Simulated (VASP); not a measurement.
Input of a VASP 6.6.1 run:

File INCAR:

```
SYSTEM = Nb2N
ALGO = Normal
EDIFF = 1E-6
ENCUT = 520
GGA = PS
GGA_COMPAT = .False.
ISIF = 2
ISMEAR = 0
LASPH = .True.
LCHARG = .False.
LREAL = .False.
LWAVE = .False.
NBANDS = 22
NELM = 120
NELMDL = -8
PREC = Accurate
SIGMA = 0.02
```

File KPOINTS:

```
k-points
0
Gamma
  12 12 1
  0 0 0
```

Contents of POSCAR:

```
Nb2N
1.0
    3.1574200603      0.0000000000      0.0000000000
   -1.5787100301      2.7344059826      0.0000000000
    0.0000000000      0.0000000000     17.4048401059
Nb N
2 1
Direct
    0.3333333300      0.6666666700      0.5690853800
    0.6666666700      0.3333333300      0.4309146200
    0.0000000000      0.0000000000      0.5000000000
```

Potentials or basis: VASP PAW PBE potentials, release 64 (Nb_sv, N).

Launch:

```console
$ cat potpaw_PBE.64/Nb_sv/POTCAR potpaw_PBE.64/N/POTCAR > POTCAR
$ mpirun -np 1 vasp_std > vasp.out
```

(1) Predict the band gap on the k mesh.

(2) Estimate the largest force.

## Answers

(1) zero (an odd number of electrons rules out a gap without spin polarisation).

(2) 2.123 eV/Å.

Caveat: there is no dipole correction, which matters where the two faces differ; the PAW data sets were made with another functional, which shifts forces and pressure a little.

The PBEsol single point behind this (3 atoms in its input) needed 84 s on one MPI rank of Intel Xeon 8481C. The host was shared, so the time is rough.
